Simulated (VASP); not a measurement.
A run of VASP 6.6.1:

INCAR

```
SYSTEM = AlCo
ALGO = Normal
EDIFF = 1E-6
EDIFFG = -0.005
ENCUT = 600
GGA = PE
IBRION = 2
ISIF = 3
ISMEAR = -1
LASPH = .TRUE.
LCHARG = .FALSE.
LREAL = .FALSE.
LWAVE = .FALSE.
NELM = 100
NSW = 32
PREC = Accurate
PSTRESS = 250.0
SIGMA = 0.08
```

File KPOINTS:

```
k-points
0
G
  13 13 13
  0 0 0
```

Contents of POSCAR:

```
AlCo
1.0
    0.0000000000      2.4631172354      2.4631172354
    2.4631172354      0.0000000000      2.4631172354
    2.4631172354      2.4631172354      0.0000000000
Co Al
1 1
Direct
    0.0000000000      0.0000000000      0.0000000000
    0.2500000000      0.2500000000      0.2500000000
```

Potentials or basis: VASP PAW PBE potentials, release 64 (Co, Al).

Run with:

```sh
$ cat potpaw_PBE.64/Co/POTCAR potpaw_PBE.64/Al/POTCAR > POTCAR
$ mpirun -np 1 vasp_std > vasp.out
```

Hardware: 1 thread of Intel(R) Xeon(R) 6975P-C (Granite Rapids) (shared host).

Question: Estimate the wall time of this run.

Answer: Run time: 29 s on 1 thread of Intel(R) Xeon(R) 6975P-C (Granite Rapids), on a shared host, peak memory 0.18 GiB. Counts: scf iterations 22, k points 84, ion steps 3.
